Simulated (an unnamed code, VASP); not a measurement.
**Two plane-wave programs on AlCo3**

Contents of INCAR:

```
SYSTEM = AlCo3
ALGO = Normal
EDIFF = 1E-6
ENCUT = 520
GGA = PS
ISIF = 2
ISMEAR = 0
ISPIN = 2
LASPH = .True.
LCHARG = .False.
LMAXMIX = 4
LORBIT = 11
LREAL = .False.
LWAVE = .False.
MAGMOM = 0 1.45 1.45 1.45
NBANDS = 27
NELM = 150
PREC = Accurate
SIGMA = 0.15
```

Contents of KPOINTS:

```
k-points
0
Gamma
  14 14 14
  0 0 0
```

POSCAR

```
AlCo3
1.0
    3.5293180045      0.0000000000      0.0000000000
    0.0000000000      3.5293180045      0.0000000000
    0.0000000000      0.0000000000      3.5293180045
Al Co
1 3
Direct
    0.0000000000      0.0000000000      0.0000000000
    0.5000000000      0.5000000000      0.0000000000
    0.5000000000      0.0000000000      0.5000000000
    0.0000000000      0.5000000000      0.5000000000
```

Input for the unnamed code:

```yaml
crystal:
  lattice:
    - [3.5293180045, 0.0, 0.0]
    - [0.0, 3.5293180045, 0.0]
    - [0.0, 0.0, 3.5293180045]
  atoms:
    - { symbol: Al, position: [0.0, 0.0, 0.0] }
    - { symbol: Co, position: [0.5, 0.5, 0.0], spin: 1.45 }
    - { symbol: Co, position: [0.5, 0.0, 0.5], spin: 1.45 }
    - { symbol: Co, position: [0.0, 0.5, 0.5], spin: 1.45 }
basis:
  ecutwfc: 420
kpoints:
  mp_grid: { grid: [14, 14, 14] }
hamiltonian:
  xc: pbesol
scf:
  occupations: { method: gaussian, width: 0.15 }
output:
  forces: true
  stress: true
  eigenvalues: true
  populations: true
magnetization:
  spin_polarized: true
```

Alike in both runs: task single point; functional PBEsol; k mesh 14 × 14 × 14; occupations gaussian, width 0.15 eV; collinear spin.

|  | VASP | unnamed code |
| --- | --- | --- |
| version | VASP 6.6.1 | unnamed code |
| potentials or method | VASP PAW PBE potentials, release 64 (Al, Co) | scalar-relativistic, plane waves, PAW |
| plane-wave cutoff (eV) | 520 | 420 |
| valence electrons in the cell | 30 | 54 |

|  | VASP | unnamed code | unnamed code less VASP |
| --- | --- | --- | --- |
| gap on the k mesh at the Fermi level (eV) | none | none | - |
| pressure (GPa) | -0.3 | 0.0 | +0.30 |
| net moment per atom (μB) | 0.94 | 0.94 | +0.007 |
| size of the moment on the site where the two differ most (μB) | 1.28 | 1.31 | +0.028 |

VASP's potentials were made for PBE, not for PBEsol. Site moments also hang on the region over which each program counts them. A gap of «none» marks a metal or a gap that the smearing closes. VASP's potentials hold 30 valence electrons a cell and the unnamed code's 54, so a difference there can come from the potentials and not from the codes.

Time and hardware:

- unnamed code: 38 s of wall time on 1 thread of an Intel Xeon Platinum 8259CL (Skylake/Cascade Lake), started by `dft run input.yaml --threads 1 --pin off --max-ram 2560MiB --backend cpu --events-out ev --progress --plain --runs-dir out`.

Each time is that of a single run on a shared host, so it is rough. A time includes anything else that the run computed. The unnamed code was a development build.
